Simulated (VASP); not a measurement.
W, 1 atom in the cell. The structure is cubic, space group Im-3m (No. 229). Conventional cell: a = 3.138 Å, b = 3.138 Å, c = 3.138 Å, α = 90.00°, β = 90.00°, γ = 90.00°. W (site symmetry m-3m) has 14 W at 2.72 to 3.14 Å within 3.6 Å. 

| Quantity | Value |
| --- | --- |
| Program | VASP 6.6.1 |
| Task | single point |
| Functional | LDA |
| Potentials or basis | VASP PAW LDA potentials, release 64 (W_sv) |
| Cutoff | 500 eV |
| k mesh | 8 × 8 × 8 |
| Occupations | gaussian, width 0.1 eV |
| Spin | no spin polarisation |
| Dipole correction | no |
| Further INCAR settings | ALGO = Normal; EDIFF = 1e-06; NBANDS = 13 |

Potentials or basis: VASP PAW LDA potentials, release 64 (W_sv).

Launch:

```console
$ cat potpaw_LDA.64/W_sv/POTCAR > POTCAR
$ mpirun -np 1 vasp_std > vasp.out
```

Hardware: 1 thread of Intel Xeon 8481C, on a shared host.

Problem. Estimate the wall time of this run.

Solution. Wall time 3.8 s on 1 thread of Intel Xeon 8481C, on a shared host, peak memory 0.12 GiB. Counts: scf iterations 11, k points 29.
